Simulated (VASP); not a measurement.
Wanted: the native input for a VASP 6.6.1 run.

```yaml
Task: G0W0 quasiparticle levels
Functional: PBE
Potentials_or_basis: VASP PAW PBE potentials, release 64 (Cd_GW, Te_GW)
Cutoff: 500 eV
k_mesh: 4 × 4 × 4
Occupations: gaussian, width 0.01 eV
Spin: no spin polarisation
Dipole_correction: no
GW_scheme: G0W0
GW_iterations: 1
Cutoff_of_the_response_function: 150
Frequency_points: 96
Empty_bands: 292
Further_INCAR_settings: ALGO = EVGW0; EDIFF = 1e-08; NBANDS = 301
```

Crystal: CdTe.

```
Cd Te
1.0
     0.01889    3.28245    3.28245
     3.28245    0.01889    3.28245
     3.28245    3.28245    0.01889
Cd Te
1 1
Cartesian
  0.0038 0.0038 0.0038
  1.6422 1.6422 1.6422
```

The input as run:

POSCAR

```
CdTe
1.0
    0.0188925545      3.2824478948      3.2824478948
    3.2824478948      0.0188925545      3.2824478948
    3.2824478948      3.2824478948      0.0188925545
Cd Te
1 1
Direct
    0.0005719594      0.0005719594      0.0005719594
    0.2494280406      0.2494280406      0.2494280406
```

INCAR.step1

```
PREC     = Accurate       # precision mode
ENCUT    = 500            # plane-wave cutoff, eV
EDIFF    = 1E-8           # SCF threshold, eV
ISMEAR   = 0              # smearing method
SIGMA    = 0.01           # smearing width, eV
LREAL    = False          # projectors in reciprocal space
LASPH    = True           # aspherical terms in the spheres
NELM     = 60             # most SCF steps
ALGO     = Normal         # electronic algorithm
LWAVE    = True           # write WAVECAR
LCHARG   = False          # write CHGCAR
GGA      = PE             # functional
```

INCAR.step2

```
PREC     = Accurate       # precision mode
ENCUT    = 500            # plane-wave cutoff, eV
EDIFF    = 1E-8           # SCF threshold, eV
ISMEAR   = 0              # smearing method
SIGMA    = 0.01           # smearing width, eV
LREAL    = False          # projectors in reciprocal space
LASPH    = True           # aspherical terms in the spheres
NELM     = 1              # most SCF steps
ALGO     = Exact          # electronic algorithm
LWAVE    = True           # write WAVECAR
LCHARG   = False          # write CHGCAR
GGA      = PE             # functional
NBANDS   = 301            # bands
LOPTICS  = True           # frequency-dependent dielectric function
ISTART   = 1
```

INCAR.step3

```
PREC     = Accurate       # precision mode
ENCUT    = 500            # plane-wave cutoff, eV
EDIFF    = 1E-8           # SCF threshold, eV
ISMEAR   = 0              # smearing method
SIGMA    = 0.01           # smearing width, eV
LREAL    = False          # projectors in reciprocal space
LASPH    = True           # aspherical terms in the spheres
ALGO     = EVGW0          # electronic algorithm
LWAVE    = False          # write WAVECAR
LCHARG   = False          # write CHGCAR
GGA      = PE             # functional
NELMGW   = 1            
NBANDS   = 301            # bands
ENCUTGW  = 150.0          # cutoff of the response function
NOMEGA   = 96             # frequency points
PRECFOCK = Fast         
ISTART   = 1            
NBANDSGW = 17           
OMEGAMAX = 20
```

KPOINTS

```
Automatic mesh
0
Gamma
  4 4 4
```

Potentials or basis: VASP PAW PBE potentials, release 64 (Cd_GW, Te_GW).

Launch:

```console
$ cat potpaw_PBE.64/Cd_GW/POTCAR potpaw_PBE.64/Te_GW/POTCAR > POTCAR
$ cp INCAR.step1 INCAR
$ mpirun -np 1 vasp_std > vasp.out
$ cp INCAR.step2 INCAR
$ mpirun -np 1 vasp_std > vasp.out
$ cp INCAR.step3 INCAR
$ mpirun -np 1 vasp_std > vasp.out
```

Results of the run:

| Item | Value |
| --- | --- |
| Quasiparticle gap | 1.32 eV |
| Least direct quasiparticle gap | 1.32 eV |
| Band gap of the starting levels on the mesh | 0.65 eV |
| Least direct gap of the starting levels on the mesh | 0.65 eV |

Caveat: the k points lie up to 0.42 Å⁻¹ apart; bands, screening cutoff and mesh are small and nothing is extrapolated, so the quasiparticle values aren't converged; spin-orbit coupling is left out, which moves the levels of the heavy elements.

Wall time 11 min on 1 thread of Intel(R) Xeon(R) 6975P-C (Granite Rapids) (shared host), peak memory 1.2 GiB.
